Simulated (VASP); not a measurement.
Here is a VASP 6.6.1 calculation.

File INCAR:

```
SYSTEM = GaAs
PREC = Accurate
ENCUT = 400
EDIFF = 1E-6
ISMEAR = 0
SIGMA = 0.02
LREAL = .False.
LASPH = .True.
NELM = 120
ALGO = Normal
ISIF = 2
LWAVE = .False.
LCHARG = .False.
LDIPOL = .True.
IDIPOL = 3
DIPOL = 0.5 0.5 0.500
GGA = PE
NBANDS = 16
GGA_COMPAT = .False.
NELMDL = -8
```

KPOINTS

```
regular mesh
0
Gamma
  9 9 1
  0 0 0
```

File POSCAR:

```
GaAs
1.0
    4.0452655321      0.0000000000      0.0000000000
   -2.0226327661      3.5033027159      0.0000000000
    0.0000000000      0.0000000000     28.0000000000
Ga As
1 1
Direct
    0.3333333333      0.6666666667      0.5103538857
    0.6666666667      0.3333333333      0.4896461143
```

Potentials or basis: VASP PAW PBE potentials, release 64 (Ga_d, As).

The run is started by

```console
$ cat potpaw_PBE.64/Ga_d/POTCAR potpaw_PBE.64/As/POTCAR > POTCAR
$ mpirun -np 1 vasp_std > vasp.out
```

(1) Predict the largest force.

(2) Predict the band gap on the k mesh.

Answers

(1) 0.010 eV/Å.

(2) 1.10 eV (least direct gap 1.23 eV).

Time and hardware: the PBE single point behind this (2 atoms in its input) took 2.1 min of wall time on one MPI rank of Intel Xeon (Emerald Rapids). The host was shared, so the time is rough.
